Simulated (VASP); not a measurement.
Here is a VASP 6.6.1 calculation.

INCAR

```
SYSTEM = As3Ru
PREC = Accurate ; ENCUT = 500
EDIFF = 1E-6 ; ISMEAR = 0
SIGMA = 0.1 ; LREAL = .False.
LASPH = .True. ; NELM = 200
ALGO = Normal ; ISIF = 2
LWAVE = .False. ; LCHARG = .False.
ISPIN = 2 ; MAGMOM = 0 0 0 1
LORBIT = 11 ; LMAXMIX = 4
GGA = PE ; NBANDS = 26
GGA_COMPAT = .False.
```

The input KPOINTS:

```
regular mesh
0
Gamma
  4 4 4
  0 0 0
```

File POSCAR:

```
As3Ru
1.0
    4.0823344314      0.0000000000      0.0000000000
    0.0000000000      4.0823344314      0.0000000000
    0.0000000000      0.0000000000      4.0823344314
As Ru
3 1
Direct
    0.5000000000      0.5000000000      0.0000000000
    0.5000000000      0.0000000000      0.5000000000
    0.0000000000      0.5000000000      0.5000000000
    0.0000000000      0.0000000000      0.0000000000
```

Potentials or basis: VASP PAW PBE potentials, release 64 (As, Ru_pv).

The run is started by

```console
$ cat potpaw_PBE.64/As/POTCAR potpaw_PBE.64/Ru_pv/POTCAR > POTCAR
$ mpirun -np 1 vasp_std > vasp.out
```

Q: Predict the pressure.

A: 0.1 GPa.

Q: What does it give for the net moment?

A: 0.03 μB per cell.

Caveat: the k points lie up to 0.38 Å⁻¹ apart.

Cost: the PBE single point behind this (4 atoms in its input) took 38 s on one MPI rank of Intel Xeon 8481C. The host was shared with other jobs.
